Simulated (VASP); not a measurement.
# Ge2N (Cmcm) in VASP: notebook

The runs below take Ge2N through single point, relaxation of cell and atoms, with PBE.

Everything below comes from runs of VASP 6.6.1. Logs are shortened: lines on timing, memory, paths and dates and some standing lists are left out, and cuts for length are marked.

**1. The cell of the first run**

The structure is orthorhombic, space group Cmcm (No. 63). The conventional cell has a = 5.798 Å, b = 5.122 Å, c = 3.625 Å, α = 90.00°, β = 90.00°, γ = 90.00°. Within 2.4 Å of Ge (site symmetry 2) lie 3 Ge at 1.81 to 2.21 Å and 2 N at 2.02 Å. Within 2.5 Å of N (site symmetry m2m) lie 2 N at 1.86 Å and 4 Ge at 2.02 Å.

The cell was generated, and may not be a known phase.

**2. Single point, PBE**

INCAR

```
SYSTEM = Ge2N
  PREC = Accurate
  ENCUT = 520
  EDIFF = 1E-6
  ISMEAR = 0
  SIGMA = 0.1
  LREAL = .FALSE.
  LASPH = .TRUE.
  NELM = 100
  ALGO = Normal
  ISIF = 2
  LWAVE = .FALSE.
  LCHARG = .FALSE.
  GGA = PE
  NBANDS = 42
```

KPOINTS

```
regular mesh
0
G
  4 4 6
  0 0 0
```

POSCAR

```
Ge2N
1.0
    2.8990712200     -2.5607574300      0.0000000000
    2.8990712200      2.5607574300      0.0000000000
    0.0000000000      0.0000000000      3.6254001700
Ge N
4 2
Direct
    0.6905052300      0.6905052300      0.0000000000
    0.3094947700      0.3094947700      0.5000000000
    0.3094947700      0.3094947700      0.0000000000
    0.6905052300      0.6905052300      0.5000000000
    0.9592913100      0.0407086900      0.2500000000
    0.0407086900      0.9592913100      0.7500000000
```

Potentials or basis: VASP PAW PBE potentials, release 64 (Ge_d, N).

The run is started by

```sh
cat potpaw_PBE.64/Ge_d/POTCAR potpaw_PBE.64/N/POTCAR > POTCAR
mpirun -np 1 vasp_std > vasp.out
```

OUTCAR:

```text
SYSTEM = Ge2N
   PREC = Accurate
   ENCUT = 520
   EDIFF = 1E-6
   ISMEAR = 0
   LREAL = .FALSE.
   LASPH = .TRUE.
   NELM = 100
   ISIF = 2
   GGA = PE

 ion  position               nearest neighbor table
   1  0.691  0.691  0.000-   4 1.81   4 1.81   6 2.02   5 2.02   3 2.21   3 2.65   3 2.65   2 2.86
                             2 2.86
   2  0.309  0.309  0.500-   3 1.81   3 1.81   6 2.02   5 2.02   4 2.21   4 2.65   4 2.65   1 2.86
                             1 2.86
   3  0.309  0.309  0.000-   2 1.81   2 1.81   6 2.02   5 2.02   1 2.21   1 2.65   1 2.65   4 2.86
                             4 2.86
   4  0.691  0.691  0.500-   1 1.81   1 1.81   6 2.02   5 2.02   2 2.21   2 2.65   2 2.65   3 2.86
                             3 2.86
   5  0.959  0.041  0.250-   1 2.02   2 2.02   3 2.02   4 2.02
   6  0.041  0.959  0.750-   1 2.02   2 2.02   3 2.02   4 2.02

  LATTYP: Found a base centered orthorhombic cell.
 ALAT       =     5.1215148600
 B/A-ratio  =     1.1321147353
 C/A-ratio  =     0.7078765305

  Lattice vectors:

 A1 = (  -2.8990712200,  -2.5607574300,   0.0000000000)
 A2 = (   2.8990712200,  -2.5607574300,   0.0000000000)
 A3 = (   0.0000000000,   0.0000000000,   3.6254001700)

Analysis of symmetry for initial positions (statically):
=====================================================================
 Subroutine PRICEL returns:
 Original cell was already a primitive cell.

 Routine SETGRP: Setting up the symmetry group for a
 base centered orthorhombic supercell.

 Subroutine GETGRP returns: Found  8 space group operations
 (whereof  4 operations were pure point group operations)
 out of a pool of  8 trial point group operations.

The static configuration has the point symmetry C_2h.
 The point group associated with its full space group is D_2h.

Analysis of symmetry for dynamics (positions and initial velocities):
=====================================================================
 Subroutine PRICEL returns:
 Original cell was already a primitive cell.

 Routine SETGRP: Setting up the symmetry group for a
 base centered orthorhombic supercell.

 Subroutine GETGRP returns: Found  8 space group operations
 (whereof  4 operations were pure point group operations)
 out of a pool of  8 trial point group operations.

The dynamic configuration has the point symmetry C_2h.
 The point group associated with its full space group is D_2h.

 Subroutine INISYM returns: Found  8 space group operations
 (whereof  4 operations are pure point group operations),
 and found     1 'primitive' translations

----------------------------------------------------------------------------------------

                                     Primitive cell

  volume of cell :      53.8286

  direct lattice vectors                    reciprocal lattice vectors
     2.899071220 -2.560757430  0.000000000     0.172469030 -0.195254730  0.000000000
     2.899071220  2.560757430  0.000000000     0.172469030  0.195254730  0.000000000
     0.000000000  0.000000000  3.625400170     0.000000000  0.000000000  0.275831619

  length of vectors
     3.868086420  3.868086420  3.625400170     0.260518667  0.260518667  0.275831619

  position of ions in fractional coordinates (direct lattice)
     0.690505230  0.690505230  0.000000000
     0.309494770  0.309494770  0.500000000
     0.309494770  0.309494770  0.000000000
     0.690505230  0.690505230  0.500000000
     0.959291310  0.040708690  0.250000000
     0.040708690  0.959291310  0.750000000

  ion indices of the primitive-cell ions
   primitive index   ion index
                 1           1
                 2           2
                 3           3
                 4           4
                 5           5
                 6           6

----------------------------------------------------------------------------------------

 KPOINTS: regular mesh

Automatic generation of k-mesh.
 Grid dimensions read from file:
 generate k-points for:    4    4    6

 Generating k-lattice:

  Cartesian coordinates                     Fractional coordinates (reciprocal lattice)
     0.043117257 -0.048813682  0.000000000     0.250000000 -0.000000000  0.000000000
     0.043117257  0.048813682  0.000000000    -0.000000000  0.250000000  0.000000000
     0.000000000  0.000000000  0.045971937     0.000000000  0.000000000  0.166666667

  Length of vectors
     0.065129667  0.065129667  0.045971937

  Shift w.r.t. Gamma in fractional coordinates (k-lattice)
     0.000000000  0.000000000  0.000000000

 Subroutine IBZKPT returns following result:
 ===========================================

 Found     28 irreducible k-points:

 Following reciprocal coordinates:
            Coordinates               Weight
  0.000000  0.000000  0.000000      1.000000
  0.250000  0.000000  0.000000      4.000000
  0.500000  0.000000  0.000000      2.000000
  0.250000  0.250000  0.000000      2.000000
  0.500000  0.250000  0.000000      4.000000
 -0.250000  0.250000  0.000000      2.000000
[... 16 lines left out ...]
  0.250000  0.000000  0.500000      4.000000
  0.500000  0.000000  0.500000      2.000000
 [... further k-points ...]
   k-points           NKPTS =     28   k-points in BZ     NKDIM =     28   number of bands    NBANDS=     42
   number of dos      NEDOS =    301   number of ions     NIONS =      6
   total plane-waves  NPLWV =  25200
   dimension x,y,z NGX =    30 NGY =   30 NGZ =   28
   dimension x,y,z NGXF=    60 NGYF=   60 NGZF=   56
   ions per type =               4   2
   NGX,Y,Z   is equivalent  to a cutoff of  12.89, 12.89, 12.84 a.u.
   NGXF,Y,Z  is equivalent  to a cutoff of  25.79, 25.79, 25.68 a.u.
 SYSTEM =  Ge2N
   PREC   = accura    normal or accurate (medium, high low for compatibility)
   ISTART =      0    job   : 0-new  1-cont  2-samecut
   ICHARG =      2    charge: 1-file 2-atom 10-const
   ISPIN  =      1    spin polarized calculation?
   LNONCOLLINEAR =      F non collinear calculations
   LSORBIT =      F    spin-orbit coupling
   LASPH  =      T    aspherical Exc in radial PAW
   ENCUT  =  520.0 eV  38.22 Ry    6.18 a.u.   7.19  7.19  6.74*2*pi/ulx,y,z
   NELM   =    100;   NELMIN=  2; NELMDL= -5     # of ELM steps
   EDIFF  = 0.1E-05   stopping-criterion for ELM
   LREAL  =      F    real-space projection
   EDIFFG = 0.1E-04   stopping-criterion for IOM
   NSW    =      0    number of steps for IOM
   IBRION =     -1    ionic relax: 0-MD 1-quasi-New 2-CG
   NFREE  =      0    steps in history (QN), initial steepest desc. (CG)
   ISIF   =      2    stress and relaxation
   ISYM   =      2    0-nonsym 1-usesym 2-fastsym
   POTIM  = 0.5000    time-step for ionic-motion
   TEBEG  =    0.0;   TEEND  =   0.0 temperature during run
   PSTRESS=    0.0 pullay stress
   NELECT =      66.0000    total number of electrons
   NUPDOWN=      -1.0000    fix difference up-down
   EMIN   =  10.00;   EMAX   =-10.00  energy-range for DOS
   EFERMI =   0.00;   METHOD = LEGACY
   ISMEAR =     0;   SIGMA  =   0.10  broadening in eV -4-tet -1-fermi 0-gaus
   EFERMI_NEDOS =   21; number of points for ismear=-14 and -15
   IALGO  =     38    algorithm
   IMIX   =      4    mixing-type and parameters
     AMIX     =   0.40;   BMIX     =  1.00
     AMIX_MAG =   1.60;   BMIX_MAG =  1.00
  volume/ion in A,a.u.               =       8.97        60.54
  Fermi-wavevector in a.u.,A,eV,Ry     =   1.752206  3.311188 41.772938  3.070224
  Thomas-Fermi vector in A             =   2.822581
   LORBIT       =      0    0 simple, 1 ext, 2 COOP (PROOUT), +10 PAW based schemes
   GGA     = PE    functional components
   LHFCALC =     F    Hartree Fock is set to
   AEXX    =    0.0000 exact exchange contribution
   IVDW    =     0    specifies the selected vdW correction
   LEPSILON=     F    determine dielectric tensor
   LRPA    =     F    only Hartree local field effects (RPA)
 non-spin polarized calculation
 Gauss-broadening in eV      SIGMA  =   0.10
  energy-cutoff  :      520.00
  volume of cell :       53.83
 maximum number of plane-waves:      1467
 NGX is ok and might be reduce to    30

 number of electron      66.0000037 magnetization

 Free energy of the ion-electron system (eV)
  ---------------------------------------------------
  ext. energy  EPLUGINS =         0.00000000
  ---------------------------------------------------
  free energy    TOTEN  =        -3.03767327 eV

  energy without entropy =       -3.02177436  energy(sigma->0) =       -3.02972382

 E-fermi :  13.6487     XC(G=0): -14.1818

 val. band max:       13.6423878886   @ k =   0.5000   0.5000   0.1667
 cond. band min:      13.6750914759   @ k =   0.2500   0.2500   0.5000
 fundamental gap:      0.0327035873
 Fermi energy:        13.6486960152

 k-point     1 :       0.0000    0.0000    0.0000
  band No.  band energies     occupation
      1     -15.1190      2.00000
      2     -15.0398      2.00000
      3     -14.0747      2.00000
      4     -13.7891      2.00000
      5     -13.7149      2.00000
      6     -13.6760      2.00000
[... 34 lines left out ...]
     41      21.5747      0.00000
     42      22.4011      0.00000

 k-point     2 :       0.2500    0.0000    0.0000
  band No.  band energies     occupation
      1     -15.1151      2.00000
      2     -15.0439      2.00000
      3     -14.0718      2.00000
      4     -13.7857      2.00000
      5     -13.7182      2.00000
      6     -13.6887      2.00000
[... 34 lines left out ...]
     41      22.3488      0.00000
     42      23.2019      0.00000

 k-point     3 :       0.5000    0.0000    0.0000
  band No.  band energies     occupation
      1     -15.1106      2.00000
      2     -15.0485      2.00000
      3     -14.0685      2.00000
      4     -13.7851      2.00000
      5     -13.7107      2.00000
      6     -13.7097      2.00000
[... 34 lines left out ...]
     41      21.3753      0.00000
     42      21.9996      0.00000

 k-point     4 :       0.2500    0.2500    0.0000
  band No.  band energies     occupation
      1     -15.1118      2.00000
      2     -15.0474      2.00000
      3     -14.0672      2.00000
      4     -13.8217      2.00000
      5     -13.7347      2.00000
      6     -13.6485      2.00000
[... 844 lines left out ...]
     41      24.7258      0.00000
     42      24.7307      0.00000

 k-point    23 :       0.2500    0.0000    0.5000
  band No.  band energies     occupation
      1     -13.4841      2.00000
      2     -13.4841      2.00000
      3     -13.3182      2.00000
      4     -13.3182      2.00000
      5     -13.2053      2.00000
      6     -13.2053      2.00000
[... 34 lines left out ...]
     41      24.2090      0.00000
     42      24.2091      0.00000

 k-point    24 :       0.5000    0.0000    0.5000
  band No.  band energies     occupation
      1     -13.4707      2.00000
      2     -13.4707      2.00000
      3     -13.3318      2.00000
      4     -13.3318      2.00000
      5     -13.1997      2.00000
      6     -13.1997      2.00000
[... 34 lines left out ...]
     41      23.4950      0.00000
     42      23.4962      0.00000

 [... further k-points ...]
[... 5 lines left out ...]
  --------------------------------------------------------------------------------------
  -------------------------------------------------------------------------------------
  Total       50.6690157     20.9164310    164.4076024      0.0000000      0.0000000      0.0000000
  in kB     1508.1334678    622.5652720   4893.4956413      0.0000000      0.0000000      0.0000000
  external PRESSURE =    2341.3981270 kB  Pullay stress =       0.0000000 kB

 VOLUME and BASIS-vectors are now :
 -----------------------------------------------------------------------------
  energy-cutoff  :      520.00
  volume of cell :       53.83
      direct lattice vectors                 reciprocal lattice vectors
     2.899071220 -2.560757430  0.000000000     0.172469030 -0.195254730  0.000000000
     2.899071220  2.560757430  0.000000000     0.172469030  0.195254730  0.000000000
     0.000000000  0.000000000  3.625400170     0.000000000  0.000000000  0.275831619

 POSITION                                       TOTAL-FORCE (eV/Angst)
 -----------------------------------------------------------------------------------
      4.00365      0.00000      0.00000         3.120730      0.000000      0.000000
      1.79449      0.00000      1.81270        -3.120730      0.000000      0.000000
      1.79449      0.00000      0.00000        -3.120730      0.000000     -0.000000
      4.00365      0.00000      1.81270         3.120730      0.000000     -0.000000
      2.89907     -2.35227      0.90635         0.000000      0.415948     -0.000000
      2.89907      2.35227      2.71905         0.000000     -0.415948     -0.000000
 -----------------------------------------------------------------------------------
    total drift:                                0.000000      0.000000     -0.000000

  FREE ENERGIE OF THE ION-ELECTRON SYSTEM (eV)
  ---------------------------------------------------
  free  energy   TOTEN  =        -3.0376732699 eV

  energy  without entropy=       -3.0217743624  energy(sigma->0) =       -3.02972382
```

Run time: 67 s. Hardware: 1 thread of Oxide Virtual Turin-like, shared host; peak memory 0.15 GiB.

Results:

* Free energy: -3.0377 eV
* Pressure: 234.1 GPa
* Largest force: 3.121 eV/Å
* Band gap on the k mesh: zero (bands 33 and 34 overlap by 1.79 eV)

Forces in eV/Å, atoms in the order of the input:
```
Ge   3.121  0.000  0.000
Ge  -3.121  0.000  0.000
Ge  -3.121  0.000  0.000
Ge   3.121  0.000  0.000
N    0.000  0.416  0.000
N    0.000 -0.416  0.000
```

Levels at points of the mesh, in eV from the Fermi level:
| k point | band 29 | band 30 | band 31 | band 32 | band 33 | band 34 | band 35 | band 36 | band 37 | band 38 |
| --- | --- | --- | --- | --- | --- | --- | --- | --- | --- | --- |
| (0.00, 0.00, 0.00) | -5.25 | -4.26 | -3.33 | -2.88 | -1.43 | -0.25 | 1.24 | 3.30 | 3.81 | 3.91 |
| (0.50, 0.00, 0.00) | -5.25 | -3.72 | -3.04 | -1.60 | -0.71 | -0.21 | 1.94 | 2.78 | 4.30 | 5.19 |
| (0.50, 0.50, 0.00) | -3.32 | -2.21 | -2.04 | -1.50 | -0.43 | -0.29 | -0.18 | 1.10 | 4.46 | 5.76 |
| (0.00, 0.00, 0.50) | -4.47 | -4.47 | -1.94 | -1.94 | -0.58 | -0.58 | -0.33 | -0.33 | 2.66 | 2.66 |
| (0.50, 0.00, 0.50) | -4.56 | -4.56 | -2.03 | -2.03 | -0.15 | -0.15 | 1.43 | 1.43 | 6.22 | 6.22 |
| (0.50, 0.50, 0.50) | -1.53 | -1.53 | -0.79 | -0.79 | 1.12 | 1.12 | 2.07 | 2.07 | 8.02 | 8.02 |

Caveat: the k points lie up to 0.41 Å⁻¹ apart, too coarse for converged energies and pressures of a metal; forces of over 1 eV/Å act on the atoms, so gaps and moduli don't describe the material at rest.

**3. Relaxation of cell and atoms, PBE**

INCAR

```
PREC = Accurate
ENCUT = 600
EDIFF = 1E-7
ISMEAR = 0
SIGMA = 0.1
LREAL = False
LASPH = True
NELM = 60
ALGO = Normal
ISIF = 3
LWAVE = False
LCHARG = False
GGA = PE
IBRION = 2
NSW = 90
EDIFFG = -0.04
```

KPOINTS

```
Automatic mesh
0
Gamma
  4 4 6
```

POSCAR is that of step 2.

Potentials or basis: VASP PAW PBE potentials, release 64 (Ge_d, N).

The run is started by

```sh
cat potpaw_PBE.64/Ge_d/POTCAR potpaw_PBE.64/N/POTCAR > POTCAR
mpirun -np 1 vasp_std > vasp.out
```

Run time: 28 min. Hardware: 1 thread of Oxide Virtual Turin-like, shared host; peak memory 0.18 GiB.

The run converged. Its results:

```
Free energy                           : -31.2241 eV
Relaxed volume                        : 17.10 Å³/atom
Relaxed cell                          : a = 4.385 Å, b = 4.385 Å, c = 5.494 Å, α = 90.00°, β = 90.00°, γ = 76.19°
Space group after relaxing (to 0.1 Å) : Cmmm (No. 65)
Pressure after relaxing               : 0.1 GPa
Largest force after relaxing          : 0.019 eV/Å
Band gap on the k mesh                : zero (bands 33 and 34 overlap by 3.90 eV)
```

Forces in eV/Å, atoms in the order of the input:
```
Ge   0.019  0.000  0.000
Ge  -0.019  0.000  0.000
Ge  -0.019  0.000  0.000
Ge   0.019  0.000  0.000
N    0.000 -0.018  0.000
N    0.000  0.018  0.000
```

Stress tensor (GPa, compression positive):
```
 0.02  0.00  0.00
 0.00 -0.04  0.00
 0.00  0.00  0.37
```

Final structure:
```
CELL_PARAMETERS angstrom
3.45108 -2.70529 0.00000
3.45108 2.70529 0.00000
0.00000 0.00000 5.49396
ATOMIC_POSITIONS crystal
Ge 0.79040 0.79040 0.00000
Ge 0.20960 0.20960 0.50000
Ge 0.20960 0.20960 0.00000
Ge 0.79040 0.79040 0.50000
N 0.99828 0.00172 0.25000
N 0.00172 0.99828 0.75000
```

Levels at points of the mesh, in eV from the Fermi level:
```
           k point  band 31  band 32  band 33  band 34  band 35  band 36
(0.00, 0.00, 0.00)    -2.64    -2.20    -1.87    -1.71    -0.94     3.49
(0.50, 0.00, 0.00)    -2.50    -1.98    -0.60     1.09     1.80     2.23
(0.50, 0.50, 0.00)    -2.44    -2.10    -1.34     0.50     0.58     1.22
(0.00, 0.00, 0.50)    -2.74    -2.74    -1.14    -1.14     2.90     2.90
(0.50, 0.00, 0.50)    -2.02    -2.02     1.61     1.61     2.10     2.10
(0.50, 0.50, 0.50)    -2.93    -2.93     0.16     0.16     2.15     2.15
```

Caveat: the k points lie up to 0.37 Å⁻¹ apart in the final cell, too coarse for converged energies and pressures of a metal; the volume moved by over 15 % at a fixed basis, so the end points are rough.

The gap in the log of VASP goes by the Fermi energy; the results here count the filled bands.